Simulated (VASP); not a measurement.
Crystal: Tm3C2.

```xyz
10
Lattice="-3.4487 0.0342 0.0132 0.0262 -0.0302 -7.0528 0.0684 -6.9278 -0.0304" Properties=species:S:1:pos:R:3 pbc="T T T"
Tm   -3.6273   -5.2890   -4.6427
Tm   -3.4121   -1.6945   -4.5959
Tm   -1.4815   -3.4646   -2.3612
Tm   -1.5613   -6.8098   -2.4862
Tm   -1.5453   -5.3871   -0.1740
Tm   -1.8767   -1.5128    0.1312
C    -1.7066   -3.6568   -5.0331
C    -1.6225   -6.8068   -5.0452
C    -3.3393   -4.9637   -1.9945
C    -3.4532   -1.8631   -2.0999
```

```yaml
Program: VASP 6.6.1
Task: relaxation of cell and atoms
Functional: PBE
Potentials_or_basis: VASP PAW PBE potentials, release 64 (Tm_3, C), 4f in core
Cutoff: 600 eV
k_mesh: 6 × 4 × 4
Occupations: gaussian, width 0.2 eV
Spin: no spin polarisation
```

At the start: pressure 8.1 GPa; volume 16.85 Å³/atom.

Q: Where does the relaxation end?

A: Over 46 steps the energy falls by 513.1 meV/atom and the volume is 18.56 Å³/atom (+10.2 %); space group P1 (No. 1, to 0.1 Å) before, I4/mmm (No. 139, to 0.1 Å).

Step by step:
```csv
step,energy change (eV),largest force (eV/Å),pressure (GPa),volume (Å³)
1,0.0000,4.5535,8.11,168.48
3,-1.8412,0.9866,-5.46,185.86
5,-2.2992,0.7006,1.18,173.01
7,-2.4385,0.4776,-0.25,175.11
9,-2.6417,0.8070,1.52,173.50
11,-2.6533,0.8886,1.96,173.21
13,-2.7657,1.0206,1.54,174.68
15,-3.0066,1.8389,0.58,180.95
17,-3.1916,1.3244,-0.19,181.50
19,-3.4315,0.8624,-0.70,182.94
21,-3.7594,0.7785,0.07,180.77
23,-3.9284,0.5868,-0.87,182.41
25,-4.1323,0.8155,1.27,180.15
27,-4.4296,1.0247,-0.52,185.15
29,-4.7929,0.6676,1.57,182.61
31,-4.9182,0.6392,1.99,182.02
33,-5.0261,0.4157,-0.31,185.86
35,-5.0867,0.2037,0.32,184.84
37,-5.1006,0.1808,0.34,184.74
39,-5.1160,0.1529,-0.25,185.72
41,-5.1260,0.1157,0.11,185.20
43,-5.1299,0.0586,0.13,185.13
45,-5.1313,0.0342,-0.07,185.49
46,-5.1314,0.0238,-0.16,185.64
```

Final structure:
```
Tm C
1.0
    -3.50219    0.00998    0.43657
     0.79713    0.84765   -7.76653
     0.08897   -7.00862    0.84441
Tm C
6 4
Direct
  0.02941 0.65917 0.81467
  0.02923 0.65918 0.31470
  0.37063 0.34087 0.48511
  0.37084 0.34106 0.98525
  0.69515 0.00007 0.65076
  0.70689 0.99993 0.15044
  0.53838 0.68107 0.57003
  0.53888 0.68080 0.06983
  0.86133 0.31906 0.72959
  0.85926 0.31879 0.22962
```

Time and hardware: the PBE cell relaxation behind this (10 atoms in its input) needed 61 min (wall time) on 4 MPI ranks of Intel Xeon Platinum 8488C (Sapphire Rapids). Launch command: `mpirun -np 4 vasp_std > vasp.out`. The host was shared with other jobs.
